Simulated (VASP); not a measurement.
# NiSO in VASP: single point with PBE0

Aim: the single point of NiSO with PBE0.

Everything below comes from runs of VASP 6.6.1. Logs are shortened: lines on timing, memory, paths and dates and some standing lists are left out, and cuts for length are marked.

## (1) The cell of the first run

The cell holds a slab with vacuum, 3 atoms: a = 3.414 Å, b = 3.414 Å, c = 29.097 Å, α = 90.00°, β = 90.00°, γ = 120.00°.

## (2) Single point, PBE0

The input, POSCAR:

```
NiSO
1.0
    3.4144091255      0.0000000000      0.0000000000
   -1.7072045627      2.9569650416      0.0000000000
    0.0000000000      0.0000000000     29.0965856008
Ni O S
1 1 1
Direct
    0.3333333333      0.6666666667      0.3093960153
    0.6666666667      0.3333333333      0.3383774524
    0.6666666667      0.3333333333      0.2801704626
```

The input, INCAR.step1:

```
SYSTEM = NiSO
ALGO = Normal
DIPOL = 0.5 0.5 0.309
EDIFF = 1E-5
ENCUT = 520
GGA = PE
IDIPOL = 3
ISIF = 2
ISMEAR = 0
LASPH = .True.
LCHARG = .False.
LDIPOL = .True.
LREAL = .False.
LWAVE = .True.
NBANDS = 18
NELM = 60
PREC = Accurate
SIGMA = 0.01
```

The input, INCAR.step2:

```
SYSTEM = NiSO
AEXX = 0.25
ALGO = Normal
DIPOL = 0.5 0.5 0.309
EDIFF = 1E-7
ENCUT = 520
GGA = PE
IDIPOL = 3
ISIF = 2
ISMEAR = 0
ISTART = 1
LASPH = .True.
LCHARG = .False.
LDIPOL = .True.
LHFCALC = .True.
LREAL = .False.
LWAVE = .False.
NBANDS = 18
NELM = 60
PREC = Accurate
PRECFOCK = Normal
SIGMA = 0.01
```

The input, KPOINTS:

```
k-points
0
Gamma
  6 6 1
  0 0 0
```

Potentials or basis: VASP PAW PBE potentials, release 64 (Ni, O, S).

Launch:

```console
> cat potpaw_PBE.64/Ni/POTCAR potpaw_PBE.64/O/POTCAR potpaw_PBE.64/S/POTCAR > POTCAR
> cp INCAR.step1 INCAR
> mpirun -np 1 vasp_std > vasp.out
> cp INCAR.step2 INCAR
> mpirun -np 1 vasp_std > vasp.out
```

OUTCAR:

```text
SYSTEM = NiSO
   AEXX = 0.25
   EDIFF = 1E-7
   ENCUT = 520
   GGA = PE
   ISIF = 2
   ISMEAR = 0
   ISTART = 1
   LASPH = .True.
   LHFCALC = .True.
   LREAL = .False.
   NELM = 60
   PREC = Accurate
   PRECFOCK = Normal

 ion  position               nearest neighbor table
   1  0.333  0.667  0.309-   2 2.14   2 2.14   2 2.14   3 2.15   3 2.15   3 2.15
   2  0.667  0.333  0.338-   3 1.69   1 2.14   1 2.14   1 2.14
   3  0.667  0.333  0.280-   2 1.69   1 2.15   1 2.15   1 2.15

  LATTYP: Found a hexagonal cell.
 ALAT       =     3.4144091255
 C/A-ratio  =     8.5217044974

  Lattice vectors:

 A1 = (   3.4144091255,   0.0000000000,   0.0000000000)
 A2 = (  -1.7072045627,   2.9569650416,   0.0000000000)
 A3 = (   0.0000000000,   0.0000000000,  29.0965856008)

Analysis of symmetry for initial positions (statically):
=====================================================================
 Subroutine PRICEL returns:
 Original cell was already a primitive cell.

 Routine SETGRP: Setting up the symmetry group for a
 hexagonal supercell.

 Subroutine GETGRP returns: Found  6 space group operations
 (whereof  6 operations were pure point group operations)
 out of a pool of 24 trial point group operations.

The static configuration has the point symmetry C_3v.

Analysis of symmetry for dynamics (positions and initial velocities):
=====================================================================
 Subroutine PRICEL returns:
 Original cell was already a primitive cell.

 Routine SETGRP: Setting up the symmetry group for a
 hexagonal supercell.

 Subroutine GETGRP returns: Found  6 space group operations
 (whereof  6 operations were pure point group operations)
 out of a pool of 24 trial point group operations.

The dynamic configuration has the point symmetry C_3v.

 Subroutine INISYM returns: Found  6 space group operations
 (whereof  6 operations are pure point group operations),
 and found     1 'primitive' translations

----------------------------------------------------------------------------------------

                                     Primitive cell

  volume of cell :     293.7675

  direct lattice vectors                    reciprocal lattice vectors
     3.414409126  0.000000000  0.000000000     0.292876443  0.169092293  0.000000000
    -1.707204563  2.956965042  0.000000000     0.000000000  0.338184587  0.000000000
     0.000000000  0.000000000 29.096585601     0.000000000  0.000000000  0.034368294

  length of vectors
     3.414409126  3.414409125 29.096585601     0.338184587  0.338184587  0.034368294

  position of ions in fractional coordinates (direct lattice)
     0.333333333  0.666666667  0.309396015
     0.666666667  0.333333333  0.338377452
     0.666666667  0.333333333  0.280170463

  ion indices of the primitive-cell ions
   primitive index   ion index
                 1           1
                 2           2
                 3           3

----------------------------------------------------------------------------------------

 KPOINTS: k-points

Automatic generation of k-mesh.
 Grid dimensions read from file:
 generate k-points for:    6    6    1

 Generating k-lattice:

  Cartesian coordinates                     Fractional coordinates (reciprocal lattice)
     0.048812741  0.028182049  0.000000000     0.166666667  0.000000000  0.000000000
     0.000000000  0.056364098  0.000000000     0.000000000  0.166666667  0.000000000
     0.000000000  0.000000000  0.034368294     0.000000000  0.000000000  1.000000000

  Length of vectors
     0.056364098  0.056364098  0.034368294

  Shift w.r.t. Gamma in fractional coordinates (k-lattice)
     0.000000000  0.000000000  0.000000000

 Subroutine IBZKPT returns following result:
 ===========================================

 Found      7 irreducible k-points:

 Following reciprocal coordinates:
            Coordinates               Weight
  0.000000  0.000000  0.000000      1.000000
  0.166667 -0.000000  0.000000      6.000000
  0.333333 -0.000000  0.000000      6.000000
  0.500000 -0.000000  0.000000      3.000000
  0.166667  0.166667  0.000000      6.000000
  0.333333  0.166667  0.000000     12.000000
  0.333333  0.333333  0.000000      2.000000
   k-points           NKPTS =      7   k-points in BZ     NKDIM =     36   number of bands    NBANDS=     18
   number of dos      NEDOS =    301   number of ions     NIONS =      3
   total plane-waves  NPLWV = 169344
   dimension x,y,z NGX =    28 NGY =   28 NGZ =  216
   dimension x,y,z NGXF=    56 NGYF=   56 NGZF=  432
   ions per type =               1   1   1
   NGX,Y,Z   is equivalent  to a cutoff of  13.63, 13.63, 12.34 a.u.
   NGXF,Y,Z  is equivalent  to a cutoff of  27.27, 27.27, 24.68 a.u.
 SYSTEM =  NiSO
   PREC   = accura    normal or accurate (medium, high low for compatibility)
   ISTART =      1    job   : 0-new  1-cont  2-samecut
   ICHARG =      0    charge: 1-file 2-atom 10-const
   ISPIN  =      1    spin polarized calculation?
   LNONCOLLINEAR =      F non collinear calculations
   LSORBIT =      F    spin-orbit coupling
   LASPH  =      T    aspherical Exc in radial PAW
   ENCUT  =  520.0 eV  38.22 Ry    6.18 a.u.   6.35  6.35 54.10*2*pi/ulx,y,z
   NELM   =     60;   NELMIN=  2; NELMDL=  0     # of ELM steps
   EDIFF  = 0.1E-06   stopping-criterion for ELM
   LREAL  =      F    real-space projection
   EDIFFG = 0.1E-05   stopping-criterion for IOM
   NSW    =      0    number of steps for IOM
   IBRION =     -1    ionic relax: 0-MD 1-quasi-New 2-CG
   NFREE  =      0    steps in history (QN), initial steepest desc. (CG)
   ISIF   =      2    stress and relaxation
   ISYM   =      3    0-nonsym 1-usesym 2-fastsym
   POTIM  = 0.5000    time-step for ionic-motion
   TEBEG  =    0.0;   TEEND  =   0.0 temperature during run
   PSTRESS=    0.0 pullay stress
   NELECT =      22.0000    total number of electrons
   NUPDOWN=      -1.0000    fix difference up-down
   EMIN   =  10.00;   EMAX   =-10.00  energy-range for DOS
   EFERMI =   0.00;   METHOD = LEGACY
   ISMEAR =     0;   SIGMA  =   0.01  broadening in eV -4-tet -1-fermi 0-gaus
   EFERMI_NEDOS =   21; number of points for ismear=-14 and -15
   IALGO  =     38    algorithm
   IMIX   =      1    mixing-type and parameters
     AMIX     =   0.40;   BMIX     =  1.00
     AMIX_MAG =   1.60;   BMIX_MAG =  1.00
  volume/ion in A,a.u.               =      97.92       660.81
  Fermi-wavevector in a.u.,A,eV,Ry     =   0.690051  1.304007  6.478690  0.476170
  Thomas-Fermi vector in A             =   1.771310
   LORBIT       =      0    0 simple, 1 ext, 2 COOP (PROOUT), +10 PAW based schemes
   GGA     = PE    functional components
   LHFCALC =     T    Hartree Fock is set to
   PRECFOCK=normal    Normal, Fast or Accurate (Low or Medium for compatibility)
   ENCUT4O =  -1.0   cutoff for four orbital integrals eV
   NKREDX  =     1    reduce k-point grid by
   NKREDY  =     1    reduce k-point grid by
   NKREDZ  =     1    reduce k-point grid by
   AEXX    =    0.2500 exact exchange contribution
   HFSCREEN=    0.0000 screening length (either q_TF or 0.3 A-1)
   HFSCREENC=   0.0000 screening length for correlation (either q_TF or 0.3 A-1)
   ENCUTFOCK=  -1.0 apply spherical cutoff to Coloumb kernel
   IVDW    =     0    specifies the selected vdW correction
   LEPSILON=     F    determine dielectric tensor
   LRPA    =     F    only Hartree local field effects (RPA)
 non-spin polarized calculation
 Gauss-broadening in eV      SIGMA  =   0.01
  energy-cutoff  :      520.00
  volume of cell :      293.77
 maximum number of plane-waves:      7959
 NGX is ok and might be reduce to    28
  NGX = 20; NGY = 20; NGZ =180

 number of electron      22.0000002 magnetization

 dipolmoment           0.000000      0.000000      0.095002 electrons x Angstroem

 Free energy of the ion-electron system (eV)
  ---------------------------------------------------
  ext. energy  EPLUGINS =         0.00000000
  ---------------------------------------------------
  free energy    TOTEN  =       -20.40560495 eV

  energy without entropy =      -20.40560495  energy(sigma->0) =      -20.40560495

 E-fermi :  -3.0239     XC(G=0):  -1.4981

 val. band max:       -3.1109525202   @ k =   0.0000   0.0000   0.0000
 cond. band min:      -2.2322367793   @ k =   0.3333   0.3333   0.0000
 fundamental gap:      0.8787157409
 Fermi energy:        -3.0238886015

 k-point     1 :       0.0000    0.0000    0.0000
  band No.  band energies     occupation
      1     -27.7700      2.00000
      2     -19.4023      2.00000
      3     -11.7074      2.00000
      4     -11.5265      2.00000
      5     -11.5265      2.00000
      6      -7.8731      2.00000
[... 10 lines left out ...]
     17       2.2440      0.00000
     18       2.3036      0.00000

 k-point     2 :       0.1667   -0.0000    0.0000
  band No.  band energies     occupation
      1     -27.6891      2.00000
      2     -19.2347      2.00000
      3     -12.0378      2.00000
      4     -11.4007      2.00000
      5     -11.3973      2.00000
      6      -8.0947      2.00000
[... 10 lines left out ...]
     17       2.7224      0.00000
     18       2.8440      0.00000

 k-point     3 :       0.3333   -0.0000    0.0000
  band No.  band energies     occupation
      1     -27.5243      2.00000
      2     -18.8461      2.00000
      3     -12.7165      2.00000
      4     -11.1060      2.00000
      5     -11.0912      2.00000
      6      -8.5157      2.00000
[... 10 lines left out ...]
     17       3.7853      0.00000
     18       4.1107      0.00000

 k-point     4 :       0.5000   -0.0000    0.0000
  band No.  band energies     occupation
      1     -27.4405      2.00000
      2     -18.6140      2.00000
      3     -13.0679      2.00000
      4     -10.9369      2.00000
      5     -10.9367      2.00000
      6      -8.8026      2.00000
[... 10 lines left out ...]
     17       4.8206      0.00000
     18       5.2029      0.00000

 k-point     5 :       0.1667    0.1667    0.0000
  band No.  band energies     occupation
      1     -27.5662      2.00000
      2     -18.9527      2.00000
      3     -12.4554      2.00000
      4     -11.3087      2.00000
      5     -11.1342      2.00000
      6      -8.6562      2.00000
[... 10 lines left out ...]
     17       3.6449      0.00000
     18       3.8420      0.00000

 k-point     6 :       0.3333    0.1667    0.0000
  band No.  band energies     occupation
      1     -27.4417      2.00000
      2     -18.6218      2.00000
      3     -12.7712      2.00000
      4     -11.3096      2.00000
      5     -10.8836      2.00000
      6      -9.2145      2.00000
[... 10 lines left out ...]
     17       4.6602      0.00000
     18       5.2217      0.00000

 k-point     7 :       0.3333    0.3333    0.0000
  band No.  band energies     occupation
      1     -27.4008      2.00000
      2     -18.5048      2.00000
      3     -12.3185      2.00000
      4     -11.9313      2.00000
      5     -10.8035      2.00000
      6      -9.5275      2.00000
[... 10 lines left out ...]
     17       6.0199      0.00000
     18       6.2103      0.00000

------------------------ aborting loop because EDIFF is reached ----------------------------------------

 vacuum level on the upper side and lower side of the slab       (xc-potential included)         0.720        -0.976

  FORCE on cell =-STRESS in cart. coord.  units (eV):
  Direction    XX          YY          ZZ          XY          YZ          ZX
  --------------------------------------------------------------------------------------
  -------------------------------------------------------------------------------------
  Total       -0.1215363     -0.1215363     -1.2414823     -0.0000000      0.0000000      0.0000000
  in kB       -0.6628465     -0.6628465     -6.7709146     -0.0000000      0.0000000      0.0000000
  external PRESSURE =      -2.6988692 kB  Pullay stress =       0.0000000 kB

 VOLUME and BASIS-vectors are now :
 -----------------------------------------------------------------------------
  energy-cutoff  :      520.00
  volume of cell :      293.77
      direct lattice vectors                 reciprocal lattice vectors
     3.414409126  0.000000000  0.000000000     0.292876443  0.169092293  0.000000000
    -1.707204563  2.956965042  0.000000000     0.000000000  0.338184587  0.000000000
     0.000000000  0.000000000 29.096585601     0.000000000  0.000000000  0.034368294

 POSITION                                       TOTAL-FORCE (eV/Angst)
 -----------------------------------------------------------------------------------
     -0.00000      1.97131      9.00237        -0.000000      0.000000      0.460555
      1.70720      0.98566      9.84563        -0.000000     -0.000000     -0.944873
      1.70720      0.98566      8.15200         0.000000     -0.000000      0.484318
 -----------------------------------------------------------------------------------
    total drift:                                0.000001     -0.000001      0.000790

  FREE ENERGIE OF THE ION-ELECTRON SYSTEM (eV)
  ---------------------------------------------------
  free  energy   TOTEN  =       -20.4056049496 eV

  energy  without entropy=      -20.4056049496  energy(sigma->0) =      -20.40560495

 vacuum level on the upper side and lower side of the slab         2.201         0.472
```

It took 62 min on 1 thread of Intel Xeon 8259CL, shared host; peak memory 0.49 GiB.

What came out:

- Free energy: -20.4056 eV
- Largest force: 0.945 eV/Å
- Band gap on the k mesh: 0.88 eV (least direct gap 1.21 eV)

Forces on the atoms (eV/Å):
```
Ni   0.000  0.000  0.461
O    0.000  0.000 -0.945
S    0.000  0.000  0.484
```

Caveat: the PAW data sets were made with another functional, which shifts forces and pressure a little; the run has no spin polarisation.
